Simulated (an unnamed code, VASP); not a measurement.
Two plane-wave programs on PbSe

Contents of POSCAR:

```
PbSe
1.0
    2.1925239484     -6.2411121479      0.0000000000
    2.1925239484      6.2411121479      0.0000000000
    0.0000000000      0.0000000000      4.5282471301
Pb Se
2 2
Direct
    0.6317607300      0.3682392700      0.7500000000
    0.3682392700      0.6317607300      0.2500000000
    0.8612899600      0.1387100400      0.7500000000
    0.1387100400      0.8612899600      0.2500000000
```

File INCAR.step1:

```
PREC     = Accurate       # precision mode
ENCUT    = 520            # plane-wave cutoff, eV
ISMEAR   = 0              # smearing method
SIGMA    = 0.01           # smearing width, eV
LREAL    = False          # projectors in reciprocal space
LASPH    = True           # aspherical terms in the spheres
NELM     = 80             # most SCF steps
NBANDS   = 28             # bands
GGA      = PE             # functional
ALGO     = Normal         # electronic algorithm
EDIFF    = 1E-4           # SCF threshold, eV
LWAVE    = True           # write WAVECAR
LCHARG   = False          # write CHGCAR
```

File INCAR.step2:

```
PREC     = Accurate       # precision mode
ENCUT    = 520            # plane-wave cutoff, eV
EDIFF    = 1E-7           # SCF threshold, eV
ISMEAR   = 0              # smearing method
SIGMA    = 0.01           # smearing width, eV
LREAL    = False          # projectors in reciprocal space
LASPH    = True           # aspherical terms in the spheres
NELM     = 80             # most SCF steps
ALGO     = Normal         # electronic algorithm
ISIF     = 2              # what is computed and relaxed
LWAVE    = False          # write WAVECAR
LCHARG   = False          # write CHGCAR
METAGGA  = R2SCAN         # meta-GGA
LMIXTAU  = True         
NBANDS   = 28             # bands
ISTART   = 1
```

Contents of KPOINTS:

```
Automatic mesh
0
Gamma
  6 6 4
```

Input for the unnamed code:

```yaml
crystal:
  lattice:
    - [2.1925239483857113, -6.2411121478711085, 0.0]
    - [2.1925239483857113, 6.2411121478711085, 0.0]
    - [0.0, 0.0, 4.528247130088141]
  atoms:
    - { symbol: Pb, position: [0.63176073, 0.36823927, 0.75] }
    - { symbol: Pb, position: [0.36823927, 0.63176073, 0.25] }
    - { symbol: Se, position: [0.86128996, 0.13871004, 0.75] }
    - { symbol: Se, position: [0.13871004, 0.86128996, 0.25] }
basis:
  ecutwfc: 530.622031796766
kpoints:
  mp_grid:
    grid: [6, 6, 4]
hamiltonian:
  xc: r2scan
scf:
  convergence:
    dr2_threshold: 1.0e-10
  occupations:
    method: fixed
output:
  stress: true
```

Alike in both runs: task single point; functional r2SCAN; k mesh 6 × 6 × 4; no spin polarisation.

|  | VASP | unnamed code |
| --- | --- | --- |
| version | VASP 6.6.1 | unnamed code |
| potentials or method | VASP PAW PBE potentials, release 64 (Pb_d, Se), cutoff 520 eV | plane waves, PAW |
| occupations | gaussian, width 0.01 eV | fixed |
| valence electrons in the cell | 40 | 60 |

|  | VASP | unnamed code | unnamed code less VASP |
| --- | --- | --- | --- |
| pressure (GPa) | -2.4 | -2.4 | -0.02 |
| traceless stress, the component that is largest in VASP (GPa) | -0.03 | -0.06 | -0.027 |

VASP's potentials were made for PBE, not for r2SCAN. VASP's potentials hold 40 valence electrons a cell and the unnamed code's 60, so a difference there can come from the potentials and not from the codes.

Spin-orbit coupling is off throughout.
